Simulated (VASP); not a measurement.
Wanted: the native input for a VASP 6.6.1 run.

| Item | Value |
| --- | --- |
| Task | single point |
| Functional | PBE |
| Potentials or basis | VASP PAW PBE potentials, release 64 (Ga_d, Ag, Sb, S) |
| Cutoff | 500 eV |
| k mesh | 6 × 6 × 2 |
| Occupations | gaussian, width 0.1 eV |
| Spin | no spin polarisation |
| Dipole correction | no |
| Further INCAR settings | ALGO = Normal; EDIFF = 1e-06; NBANDS = 31 |

The structure of GaAg2SbS lies in POSCAR:

```
GaAg2SbS
1.0
    4.1436367853     -1.8526484447      0.0778589801
    4.1436367853      1.8526484447      0.0778589801
    0.1091769044      0.0000000000      7.2662587581
Ga Ag Sb S
1 2 1 1
Direct
    1.0260023249      1.0260023249      1.0328120480
    0.6085747990      0.6085747990      0.4395723358
    0.3015830366      0.3015830366      0.6376429925
    0.3085051247      0.3085051247      0.2315910214
    0.5636116649      0.5636116649      0.8076815823
```

The cell was generated, and may not be a known phase.

The input as run:

INCAR

```
PREC = Accurate
ENCUT = 500
EDIFF = 1E-6
ISMEAR = 0
SIGMA = 0.1
LREAL = F
LASPH = T
NELM = 120
ALGO = Normal
ISIF = 2
LWAVE = F
LCHARG = T
GGA = PE
LELF = T
LVHAR = T
NBANDS = 31
GGA_COMPAT = F
```

KPOINTS

```
Automatic mesh
0
Gamma
  6 6 2
```

Potentials or basis: VASP PAW PBE potentials, release 64 (Ga_d, Ag, Sb, S).

Launch:

```sh
$ cat potpaw_PBE.64/Ga_d/POTCAR potpaw_PBE.64/Ag/POTCAR potpaw_PBE.64/Sb/POTCAR potpaw_PBE.64/S/POTCAR > POTCAR
$ mpirun -np 1 vasp_std > vasp.out
```

Results of the run:

| Quantity | Value |
| --- | --- |
| Pressure | 0.0 GPa |
| Largest force | 0.025 eV/Å |
| Band gap on the k mesh | zero (bands 23 and 24 overlap by 1.75 eV) |

Caveat: the k points lie up to 0.43 Å⁻¹ apart, too coarse for converged energies and pressures of a metal; spin-orbit coupling is left out, which moves the levels of the heavy elements.

Wall time 2.1 min on 1 thread of Intel Xeon 8481C (shared host), peak memory 0.31 GiB.
